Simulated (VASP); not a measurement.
# Cs2TlF3 (P-3m1) in VASP: relaxation of cell and atoms with r2SCAN+rVV10

Aim: the relaxation of cell and atoms of Cs2TlF3 with r2SCAN+rVV10.

Program: VASP 6.6.1. These are calculated values, not measurements. Logs are shortened: lines on timing, memory, paths and dates and some standing lists are left out, and cuts for length are marked.

## 1. The cell of the first run

It takes space group P-3m1 (No. 164, trigonal). Conventional cell: a = 4.110 Å, b = 4.110 Å, c = 10.053 Å, α = 90.00°, β = 90.00°, γ = 120.00°. Cs (site symmetry 3m) has 6 F at 2.95 to 2.96 Å and 3 Tl at 4.03 Å and 9 Cs at 4.11 to 4.25 Å within 4.3 Å. Within 3.7 Å of Tl (site symmetry -3m) lie 6 F at 2.81 Å. Within 3.9 Å of F (site symmetry 3m) lie 3 Tl at 2.81 Å and 3 Cs at 2.95 Å and 3 F at 3.84 Å. F (site symmetry -3m) has 6 Cs at 2.96 Å within 3.9 Å.

## 2. Relaxation of cell and atoms, r2SCAN+rVV10

Input file POSCAR:

```
Cs2TlF3
1.0
    4.1099827447      0.0000000028      0.0000000000
   -2.0549913748      3.5593494647      0.0000000000
    0.0000000000      0.0000000000     10.0530267257
Cs Tl F
2 1 3
Direct
    0.3333333333      0.6666666667      0.8243372557
    0.6666666667      0.3333333333      0.1756627443
    0.0000000000      0.0000000000      0.5000000000
    0.3333333333      0.6666666667      0.3498892693
    0.6666666667      0.3333333333      0.6501107307
    0.0000000000      0.0000000000      0.0000000000
```

Input file INCAR.step1:

```
SYSTEM = Cs2TlF3
PREC     = Accurate       ! precision mode
ENCUT    = 600            ! plane-wave cutoff, eV
ISMEAR   = -1             ! smearing method
SIGMA    = 0.03           ! smearing width, eV
LREAL    = .FALSE.        ! projectors in reciprocal space
LASPH    = .TRUE.         ! aspherical terms in the spheres
NELM     = 60             ! most SCF steps
GGA      = PE             ! functional
ALGO     = Normal         ! electronic algorithm
EDIFF    = 1E-4           ! SCF threshold, eV
LWAVE    = .TRUE.         ! write WAVECAR
LCHARG   = .FALSE.        ! write CHGCAR
```

Input file INCAR.step2:

```
SYSTEM = Cs2TlF3
PREC     = Accurate       ! precision mode
ENCUT    = 600            ! plane-wave cutoff, eV
EDIFF    = 1E-7           ! SCF threshold, eV
ISMEAR   = -1             ! smearing method
SIGMA    = 0.03           ! smearing width, eV
LREAL    = .FALSE.        ! projectors in reciprocal space
LASPH    = .TRUE.         ! aspherical terms in the spheres
NELM     = 60             ! most SCF steps
ALGO     = Normal         ! electronic algorithm
ISIF     = 3              ! what is computed and relaxed
LWAVE    = .FALSE.        ! write WAVECAR
LCHARG   = .FALSE.        ! write CHGCAR
METAGGA  = R2SCAN         ! meta-GGA
LMIXTAU  = .TRUE.       
LUSE_VDW = .TRUE.       
IVDW_NL  = 2            
BPARAM   = 11.95        
CPARAM   = 0.0093       
IBRION   = 2              ! ionic algorithm
NSW      = 100            ! ionic steps
EDIFFG   = -0.01          ! ionic threshold
ISTART   = 1
```

Input file KPOINTS:

```
regular mesh
0
G
  6 6 2
  0 0 0
```

Potentials or basis: VASP PAW PBE potentials, release 64 (Cs_sv, Tl_d, F).

Launch:

```console
cat potpaw_PBE.64/Cs_sv/POTCAR potpaw_PBE.64/Tl_d/POTCAR potpaw_PBE.64/F/POTCAR > POTCAR
cp INCAR.step1 INCAR
mpirun -np 1 vasp_std > vasp.out
cp INCAR.step2 INCAR
mpirun -np 1 vasp_std > vasp.out
```

OUTCAR:

```text
SYSTEM = Cs2TlF3
   PREC = Accurate
   ENCUT = 600
   EDIFF = 1E-7
   ISMEAR = -1
   LREAL = .FALSE.
   LASPH = .TRUE.
   NELM = 60
   ISIF = 3
   METAGGA = R2SCAN
   IVDW_NL = 2
   BPARAM = 11.95
   IBRION = 2
   NSW = 100
   EDIFFG = -0.01
   ISTART = 1

 ion  position               nearest neighbor table
   1  0.333  0.667  0.824-
   2  0.667  0.333  0.176-
   3  0.000  0.000  0.500-   4 2.81   5 2.81   5 2.81   4 2.81   5 2.81   4 2.81
   4  0.333  0.667  0.350-   3 2.81   3 2.81   3 2.81
   5  0.667  0.333  0.650-   3 2.81   3 2.81   3 2.81
   6  0.000  0.000  0.000-

  LATTYP: Found a hexagonal cell.
 ALAT       =     4.1099827447
 C/A-ratio  =     2.4460021733

  Lattice vectors:

 A1 = (   4.1099827447,   0.0000000028,   0.0000000000)
 A2 = (  -2.0549913748,   3.5593494647,   0.0000000000)
 A3 = (   0.0000000000,   0.0000000000,  10.0530267257)

Analysis of symmetry for initial positions (statically):
=====================================================================
 Subroutine PRICEL returns:
 Original cell was already a primitive cell.

 Routine SETGRP: Setting up the symmetry group for a
 hexagonal supercell.

 Subroutine GETGRP returns: Found 12 space group operations
 (whereof 12 operations were pure point group operations)
 out of a pool of 24 trial point group operations.

The static configuration has the point symmetry D_3d.

Analysis of symmetry for dynamics (positions and initial velocities):
=====================================================================
 Subroutine PRICEL returns:
 Original cell was already a primitive cell.

 Routine SETGRP: Setting up the symmetry group for a
 hexagonal supercell.

 Subroutine GETGRP returns: Found 12 space group operations
 (whereof 12 operations were pure point group operations)
 out of a pool of 24 trial point group operations.

The dynamic configuration has the point symmetry D_3d.

 Subroutine INISYM returns: Found 12 space group operations
 (whereof 12 operations are pure point group operations),
 and found     1 'primitive' translations

----------------------------------------------------------------------------------------

                                     Primitive cell

  volume of cell :     147.0644

  direct lattice vectors                    reciprocal lattice vectors
     4.109982745  0.000000003  0.000000000     0.243310024  0.140475108  0.000000000
    -2.054991375  3.559349465  0.000000000    -0.000000000  0.280950216  0.000000000
     0.000000000  0.000000000 10.053026726     0.000000000  0.000000000  0.099472530

  length of vectors
     4.109982745  4.109982745 10.053026726     0.280950216  0.280950216  0.099472530

  position of ions in fractional coordinates (direct lattice)
     0.333333333  0.666666667  0.824337256
     0.666666667  0.333333333  0.175662744
     0.000000000  0.000000000  0.500000000
     0.333333333  0.666666667  0.349889269
     0.666666667  0.333333333  0.650110731
     0.000000000  0.000000000  0.000000000

  ion indices of the primitive-cell ions
   primitive index   ion index
                 1           1
                 2           2
                 3           3
                 4           4
                 5           5
                 6           6

----------------------------------------------------------------------------------------

 KPOINTS: regular mesh

Automatic generation of k-mesh.
 Grid dimensions read from file:
 generate k-points for:    6    6    2

 Generating k-lattice:

  Cartesian coordinates                     Fractional coordinates (reciprocal lattice)
     0.040551671  0.023412518  0.000000000     0.166666667  0.000000000  0.000000000
    -0.000000000  0.046825036  0.000000000     0.000000000  0.166666667  0.000000000
     0.000000000  0.000000000  0.049736265     0.000000000  0.000000000  0.500000000

  Length of vectors
     0.046825036  0.046825036  0.049736265

  Shift w.r.t. Gamma in fractional coordinates (k-lattice)
     0.000000000  0.000000000  0.000000000

 Subroutine IBZKPT returns following result:
 ===========================================

 Found     14 irreducible k-points:

 Following reciprocal coordinates:
            Coordinates               Weight
  0.000000  0.000000  0.000000      1.000000
  0.166667  0.000000  0.000000      6.000000
  0.333333  0.000000  0.000000      6.000000
  0.500000  0.000000  0.000000      3.000000
  0.166667  0.166667  0.000000      6.000000
  0.333333  0.166667  0.000000     12.000000
  0.333333  0.333333  0.000000      2.000000
  0.000000  0.000000  0.500000      1.000000
  0.166667  0.000000  0.500000      6.000000
  0.333333  0.000000  0.500000      6.000000
  0.500000  0.000000  0.500000      3.000000
  0.166667  0.166667  0.500000      6.000000
  0.333333  0.166667  0.500000     12.000000
  0.333333  0.333333  0.500000      2.000000
   k-points           NKPTS =     14   k-points in BZ     NKDIM =     14   number of bands    NBANDS=     31
   number of dos      NEDOS =    301   number of ions     NIONS =      6
   total plane-waves  NPLWV = 103680
   dimension x,y,z NGX =    36 NGY =   36 NGZ =   80
   dimension x,y,z NGXF=    72 NGYF=   72 NGZF=  160
   ions per type =               2   1   3
   NGX,Y,Z   is equivalent  to a cutoff of  14.56, 14.56, 13.23 a.u.
   NGXF,Y,Z  is equivalent  to a cutoff of  29.12, 29.12, 26.46 a.u.
 SYSTEM =  Cs2TlF3
   PREC   = accura    normal or accurate (medium, high low for compatibility)
   ISTART =      1    job   : 0-new  1-cont  2-samecut
   ICHARG =      0    charge: 1-file 2-atom 10-const
   ISPIN  =      1    spin polarized calculation?
   LNONCOLLINEAR =      F non collinear calculations
   LSORBIT =      F    spin-orbit coupling
   LASPH  =      T    aspherical Exc in radial PAW
   ENCUT  =  600.0 eV  44.10 Ry    6.64 a.u.   8.21  8.21 20.08*2*pi/ulx,y,z
   NELM   =     60;   NELMIN=  2; NELMDL=  0     # of ELM steps
   EDIFF  = 0.1E-06   stopping-criterion for ELM
   LREAL  =      F    real-space projection
   EDIFFG = -.1E-01   stopping-criterion for IOM
   NSW    =    100    number of steps for IOM
   IBRION =      2    ionic relax: 0-MD 1-quasi-New 2-CG
   NFREE  =      1    steps in history (QN), initial steepest desc. (CG)
   ISIF   =      3    stress and relaxation
   ISYM   =      2    0-nonsym 1-usesym 2-fastsym
   POTIM  = 0.5000    time-step for ionic-motion
   TEBEG  =    0.0;   TEEND  =   0.0 temperature during run
   PSTRESS=    0.0 pullay stress
   NELECT =      52.0000    total number of electrons
   NUPDOWN=      -1.0000    fix difference up-down
   EMIN   =  10.00;   EMAX   =-10.00  energy-range for DOS
   EFERMI =   0.00;   METHOD = LEGACY
   ISMEAR =    -1;   SIGMA  =   0.03  broadening in eV -4-tet -1-fermi 0-gaus
   EFERMI_NEDOS =   21; number of points for ismear=-14 and -15
   IALGO  =     38    algorithm
   IMIX   =      4    mixing-type and parameters
     AMIX     =   0.40;   BMIX     =  1.00
     AMIX_MAG =   1.60;   BMIX_MAG =  1.00
  volume/ion in A,a.u.               =      24.51       165.41
  Fermi-wavevector in a.u.,A,eV,Ry     =   1.157640  2.187622 18.233575  1.340130
  Thomas-Fermi vector in A             =   2.294249
   LORBIT       =      0    0 simple, 1 ext, 2 COOP (PROOUT), +10 PAW based schemes
   METAGGA = R2SCAN    functional components
   LHFCALC =     F    Hartree Fock is set to
   AEXX    =    0.0000 exact exchange contribution
   IVDW_NL    =     2    kernel type
   BPARAM     =11.9500
   IVDW    =     0    specifies the selected vdW correction
   LEPSILON=     F    determine dielectric tensor
   LRPA    =     F    only Hartree local field effects (RPA)
 conjugate gradient relaxation of ions
 non-spin polarized calculation
  energy-cutoff  :      600.00
  volume of cell :      147.06
 maximum number of plane-waves:      4942
 NGX is ok and might be reduce to    36

--------------------------------------- Ionic step        1  -------------------------------------------

 number of electron      52.0000017 magnetization

 Free energy of the ion-electron system (eV)
  ---------------------------------------------------
  ext. energy  EPLUGINS =         0.00000000
  ---------------------------------------------------
  free energy    TOTEN  =      -125.62077017 eV

  energy without entropy =     -125.62077017  energy(sigma->0) =     -125.62077017

------------------------ aborting loop because EDIFF is reached ----------------------------------------

  FORCE on cell =-STRESS in cart. coord.  units (eV):
  Direction    XX          YY          ZZ          XY          YZ          ZX
  --------------------------------------------------------------------------------------
  -------------------------------------------------------------------------------------
  Total       -0.0950454     -0.0950454     -0.0601197      0.0000000     -0.0000000     -0.0000000
  in kB       -1.0354625     -1.0354625     -0.6549676      0.0000000     -0.0000000     -0.0000000
  external PRESSURE =      -0.9086309 kB  Pullay stress =       0.0000000 kB

 VOLUME and BASIS-vectors are now :
 -----------------------------------------------------------------------------
  energy-cutoff  :      600.00
  volume of cell :      147.06
      direct lattice vectors                 reciprocal lattice vectors
     4.109982745  0.000000003  0.000000000     0.243310024  0.140475108  0.000000000
    -2.054991375  3.559349465  0.000000000    -0.000000000  0.280950216  0.000000000
     0.000000000  0.000000000 10.053026726     0.000000000  0.000000000  0.099472530
[... 281 lines left out ...]
 POSITION                                       TOTAL-FORCE (eV/Angst)
 -----------------------------------------------------------------------------------
     -0.00000      2.36985      8.28432         0.000000      0.000000     -0.014395
      2.05235      1.18493      1.76725        -0.000000     -0.000000      0.014395
     -0.00000     -0.00000      5.02578         0.000000     -0.000000      0.000000
     -0.00000      2.36985      3.53215        -0.000000     -0.000000      0.000145
      2.05235      1.18493      6.51942         0.000000      0.000000     -0.000145
      0.00000      0.00000      0.00000         0.000000     -0.000000      0.000000
 -----------------------------------------------------------------------------------
    total drift:                               -0.000000      0.000000      0.000000

  FREE ENERGIE OF THE ION-ELECTRON SYSTEM (eV)
  ---------------------------------------------------
  free  energy   TOTEN  =      -125.6217484349 eV

  energy  without entropy=     -125.6217484349  energy(sigma->0) =     -125.62174843

--------------------------------------- Ionic step        9  -------------------------------------------

 number of electron      52.0000007 magnetization

 Free energy of the ion-electron system (eV)
  ---------------------------------------------------
  ext. energy  EPLUGINS =         0.00000000
  ---------------------------------------------------
  free energy    TOTEN  =      -125.62181276 eV

  energy without entropy =     -125.62181276  energy(sigma->0) =     -125.62181276

 E-fermi :   0.8366     XC(G=0):  -9.3503

 val. band max:        0.1791127534   @ k =   0.3333   0.3333   0.5000
 cond. band min:       4.2681287513   @ k =   0.0000   0.0000   0.5000
 fundamental gap:      4.0890159979
 Fermi energy:         0.8366096575

 k-point     1 :       0.0000    0.0000    0.0000
  band No.  band energies     occupation
      1     -21.4713      2.00000
      2     -21.3792      2.00000
      3     -21.2403      2.00000
      4     -19.7167      2.00000
      5     -19.5961      2.00000
      6      -9.0757      2.00000
[... 487 lines left out ...]
 POSITION                                       TOTAL-FORCE (eV/Angst)
 -----------------------------------------------------------------------------------
     -0.00000      2.36997      8.27720        -0.000000     -0.000000      0.000755
      2.05245      1.18498      1.77081         0.000000      0.000000     -0.000755
     -0.00000     -0.00000      5.02400         0.000000     -0.000000      0.000000
     -0.00000      2.36997      3.53317        -0.000000     -0.000000      0.000652
      2.05245      1.18498      6.51484         0.000000      0.000000     -0.000652
      0.00000      0.00000      0.00000         0.000000     -0.000000      0.000000
 -----------------------------------------------------------------------------------
    total drift:                                0.000000     -0.000000     -0.000000

  FREE ENERGIE OF THE ION-ELECTRON SYSTEM (eV)
  ---------------------------------------------------
  free  energy   TOTEN  =      -125.6218127553 eV

  energy  without entropy=     -125.6218127552  energy(sigma->0) =     -125.62181276

 reached required accuracy - stopping structural energy minimisation
```

Wall time 31 min (1 thread of Intel Xeon 6975P-C (Granite Rapids), shared host); peak memory 0.77 GiB.

Results:

```
Free energy                           : -125.6218 eV
Relaxed volume                        : 24.44 Å³/atom
Relaxed cell                          : a = 4.105 Å, b = 4.105 Å, c = 10.048 Å, α = 90.00°, β = 90.00°, γ = 120.00°
Space group after relaxing (to 0.1 Å) : P-3m1 (No. 164)
Energy gained by relaxing             : 0.2 meV/atom
Ionic steps                           : 9
Pressure after relaxing               : 0.0 GPa
Band gap on the k mesh                : 4.09 eV (least direct gap 4.40 eV)
```

The path:
| step | energy change (eV) | largest force (eV/Å) | pressure (GPa) | volume (Å³) |
| --- | --- | --- | --- | --- |
| 1 | 0.0000 | 0.0552 | -0.09 | 147.06 |
| 2 | -0.0004 | 0.0449 | -0.03 | 146.77 |
| 3 | -0.0004 | 0.0199 | 0.17 | 145.90 |
| 4 | -0.0006 | 0.0272 | 0.08 | 146.31 |
| 5 | -0.0008 | 0.0158 | 0.04 | 146.47 |
| 6 | -0.0009 | 0.0201 | 0.00 | 146.65 |
| 7 | -0.0009 | 0.0210 | -0.01 | 146.68 |
| 8 | -0.0010 | 0.0144 | -0.01 | 146.67 |
| 9 | -0.0010 | 0.0008 | 0.00 | 146.63 |

Final structure:
```
Cs Tl F
1.0
     4.10491    0.00000    0.00000
    -2.05245    3.55495    0.00000
     0.00000    0.00000   10.04800
Cs Tl F
2 1 3
Direct
  0.33333 0.66667 0.82377
  0.66667 0.33333 0.17623
  0.00000 0.00000 0.50000
  0.33333 0.66667 0.35163
  0.66667 0.33333 0.64837
  0.00000 0.00000 0.00000
```

Caveat: the PAW data sets were made with another functional, which shifts forces and pressure a little; spin-orbit coupling is left out, which moves the levels of the heavy elements. A k mesh can miss the band edges.
